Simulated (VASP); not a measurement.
**CrO2: relaxation of shape and atoms at fixed volume with PBE**

CrO2:

```
Cr O
1.0
     4.56664    0.00000    0.00000
     0.00000    4.56664    0.00000
     0.00000    0.00000    2.71236
Cr O
2 4
Cartesian
  0.0000 0.0000 0.0000
  2.2833 2.2833 1.3562
  1.3367 1.3367 0.0000
  0.9466 3.6200 1.3562
  3.2299 3.2299 0.0000
  3.6200 0.9466 1.3562
```

```json
{"Program": "VASP 6.6.1", "Task": "relaxation of shape and atoms at fixed volume", "Functional": "PBE", "Potentials or basis": "VASP PAW PBE potentials, release 64 (Cr_pv, O)", "Cutoff": "600 eV", "k mesh": "6 × 6 × 10", "Occupations": "gaussian, width 0.05 eV", "Spin": "no spin polarisation", "Dipole correction": "no", "Further INCAR settings": "ALGO = Normal; EDIFF = 1e-06; IBRION = 2; EDIFFG = -0.01; NSW = 60; ISIF = 4"}
```

```json
{
  "Energy gained by relaxing": "0.1 meV/atom",
  "Ionic steps": "5",
  "Pressure after relaxing": "-4.4 GPa",
  "Band gap on the k mesh": "zero (bands 24 and 25 overlap by 0.84 eV)"
}
```

Stress tensor (GPa, compression positive):
```
-4.43  0.00  0.00
 0.00 -4.43  0.00
 0.00  0.00 -4.33
```

The path:
| step | energy change (eV) | largest force (eV/Å) | pressure (GPa) | volume (Å³) |
| --- | --- | --- | --- | --- |
| 1 | 0.0000 | 0.0760 | -4.69 | 56.56 |
| 2 | -0.0007 | 0.0199 | -4.50 | 56.56 |
| 3 | -0.0008 | 0.0050 | -4.43 | 56.56 |
| 4 | -0.0008 | 0.0010 | -4.37 | 56.56 |
| 5 | -0.0009 | 0.0008 | -4.40 | 56.56 |

Final structure:
```
CELL_PARAMETERS angstrom
4.56450 0.00000 0.00000
0.00000 4.56450 0.00000
0.00000 0.00000 2.71489
ATOMIC_POSITIONS crystal
Cr 0.00000 0.00000 0.00000
Cr 0.50000 0.50000 0.50000
O 0.29358 0.29358 0.00000
O 0.20642 0.79358 0.50000
O 0.70642 0.70642 0.00000
O 0.79358 0.20642 0.50000
```

Levels at points of the mesh, in eV from the Fermi level:
| k point | band 20 | band 21 | band 22 | band 23 | band 24 | band 25 | band 26 | band 27 | band 28 |
| --- | --- | --- | --- | --- | --- | --- | --- | --- | --- |
| (0.00, 0.00, 0.00) | -1.82 | -1.73 | -1.37 | -1.12 | -1.10 | -0.23 | -0.23 | -0.23 | 1.54 |
| (0.50, 0.00, 0.00) | -2.88 | -2.05 | -2.05 | -0.50 | -0.50 | 0.44 | 0.44 | 0.95 | 0.95 |
| (0.50, 0.50, 0.00) | -2.87 | -2.39 | -2.39 | -1.16 | -1.16 | -0.21 | -0.21 | 1.38 | 1.38 |
| (0.00, 0.00, 0.50) | -3.86 | -3.09 | -3.09 | 0.42 | 0.42 | 0.85 | 0.85 | 0.92 | 0.92 |
| (0.50, 0.00, 0.50) | -3.69 | -2.39 | -2.39 | -0.83 | -0.83 | 0.78 | 0.78 | 1.20 | 1.20 |
| (0.50, 0.50, 0.50) | -2.90 | -2.13 | -2.13 | 0.17 | 0.17 | 0.31 | 0.31 | 0.81 | 0.81 |

Run time: 4 min on 1 thread of Intel(R) Xeon(R) 6975P-C (Granite Rapids) (shared host), peak memory 0.24 GiB.

Caveat: the run has no spin polarisation; semilocal functionals often make such compounds metallic where correlation or magnetic order opens a gap, which also shifts bond lengths. With open d or f shells a metallic result of PBE can be an artefact of self-interaction; +U or a hybrid may open a gap.
